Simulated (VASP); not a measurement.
Wanted: the native input for a VASP 6.6.1 run.

```
Task                   : single point
Functional             : LDA
Potentials or basis    : VASP PAW LDA potentials, release 64 (Ti_sv)
Cutoff                 : 520 eV
k mesh                 : 9 × 9 × 4
Occupations            : gaussian, width 0.1 eV
Spin                   : no spin polarisation
Dipole correction      : no
Further INCAR settings : ALGO = Normal; EDIFF = 1e-06; NBANDS = 19
```

The structure of Ti lies in POSCAR:

```
Ti
1.0
    2.9357319200      0.0000000000      0.0000000000
   -1.4678659600      2.5424184200      0.0000000000
    0.0000000000      0.0000000000      4.6408561500
Ti
2
Direct
    0.3333333300      0.6666666700      0.2500000000
    0.6666666700      0.3333333300      0.7500000000
```

The input as run:

INCAR

```
PREC = Accurate ; ENCUT = 520
EDIFF = 1E-6 ; ISMEAR = 0
SIGMA = 0.1 ; LREAL = F
LASPH = T ; NELM = 100
ALGO = Normal ; ISIF = 2
LWAVE = F ; LCHARG = F
NBANDS = 19
```

KPOINTS

```
regular mesh
0
Gamma
  9 9 4
```

Potentials or basis: VASP PAW LDA potentials, release 64 (Ti_sv).

The run is started by

```sh
$ cat potpaw_LDA.64/Ti_sv/POTCAR > POTCAR
$ mpirun -np 1 vasp_std > vasp.out
```

It gave:

```
Pressure               : -8.2 GPa
Band gap on the k mesh : zero (bands 12 and 13 overlap by 0.93 eV)
```

Caveat: the cell stands under tension.

Run time: 28 s on 1 thread of Intel(R) Xeon(R) Platinum 8175M CPU @ 2.50GHz (Skylake/Cascade Lake), with other jobs on the host, peak memory 0.14 GiB.
